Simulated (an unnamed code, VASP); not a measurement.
# MoS2 in VASP and in the unnamed code

INCAR

```
PREC = Accurate ; ENCUT = 600
EDIFF = 1E-7 ; ISMEAR = 0
SIGMA = 0.01 ; LREAL = False
LASPH = True ; NELM = 60
ALGO = Normal ; ISIF = 3
LWAVE = False ; LCHARG = False
IBRION = 2 ; NSW = 80
EDIFFG = -0.005
```

Contents of KPOINTS:

```
Automatic mesh
0
Gamma
  10 10 2
```

The input POSCAR:

```
MoS2
1.0
    3.1922379000      0.0000000000      0.0000000000
   -1.5961190000      2.7645591000      0.0000000000
    0.0000000000      0.0000000000     13.3782940000
Mo S
2 4
Direct
    0.6666666700      0.3333333300      0.2500000000
    0.3333333300      0.6666666700      0.7500000000
    0.6666666700      0.3333333300      0.6330820000
    0.3333333300      0.6666666700      0.3669180000
    0.6666666700      0.3333333300      0.8669180000
    0.3333333300      0.6666666700      0.1330820000
```

Input for the unnamed code:

```yaml
crystal:
  lattice:
    - [3.1922379, 0.0, 0.0]
    - [-1.596119, 2.7645591, 0.0]
    - [0.0, 0.0, 13.378294]
  atoms:
    - { symbol: Mo, position: [0.66666667, 0.33333333, 0.25] }
    - { symbol: Mo, position: [0.33333333, 0.66666667, 0.75] }
    - { symbol: S, position: [0.66666667, 0.33333333, 0.633082] }
    - { symbol: S, position: [0.33333333, 0.66666667, 0.366918] }
    - { symbol: S, position: [0.66666667, 0.33333333, 0.866918] }
    - { symbol: S, position: [0.33333333, 0.66666667, 0.133082] }
basis:
  ecutwfc: 420
  xc_grid: 2
hamiltonian:
  xc: lda
  pseudopotentials: { kind: paw, paw: { folder: soft_1 } }
kpoints:
  mp_grid: { grid: [10, 10, 2] }
scf:
  occupations: { method: fixed }
  max_iter: 100
relax:
  f_tol: 0.005
  max_steps: 60
  cell: {}
output:
  forces: true
  stress: true
checkpoint:
  write: "../cell.run"
  compress: false
  write_wavefunctions: false
  write_every: 100000
```

Alike in both runs: task relaxation of cell and atoms; functional LDA; k mesh 10 × 10 × 2; no spin polarisation.

|  | VASP | unnamed code |
| --- | --- | --- |
| version | VASP 6.6.1 | unnamed code |
| potentials or method | VASP PAW LDA potentials, release 64 (Mo_sv, S), cutoff 600 eV | plane-wave PAW DFT |
| occupations | gaussian, width 0.01 eV | fixed |
| valence electrons in the cell | 52 | 52 |

|  | VASP | unnamed code | unnamed code less VASP |
| --- | --- | --- | --- |
| relaxed volume (Å³/atom) | 17.01 | 17.00 | -0.003 |
| relaxed cell length with the largest relative difference (Å) | 12.074 | 12.083 | +0.0088 |

LDA's correlation is that of Perdew and Zunger in VASP and of Perdew and Wang (1992) in the unnamed code.

Run times:

|  | VASP | unnamed code |
| --- | --- | --- |
| wall time | not given | 13 s |
| run on | 1 core | 2 threads |
| processor | Intel Xeon Platinum 8488C (Sapphire Rapids) | AMD EPYC 7R13 (Zen 3) |
| launch command | `mpirun -np 1 vasp_std > vasp.out` | `dft run input.yaml --threads 2 --pin off --max-ram 20725MiB --backend cpu --events-out ev --progress --plain --runs-dir out` |

Each run was timed once on a host shared with other jobs, which can slow it. The unnamed code's time covers its whole relaxation, of 7 steps. The unnamed code was a development build. These times show the scale of the cost.
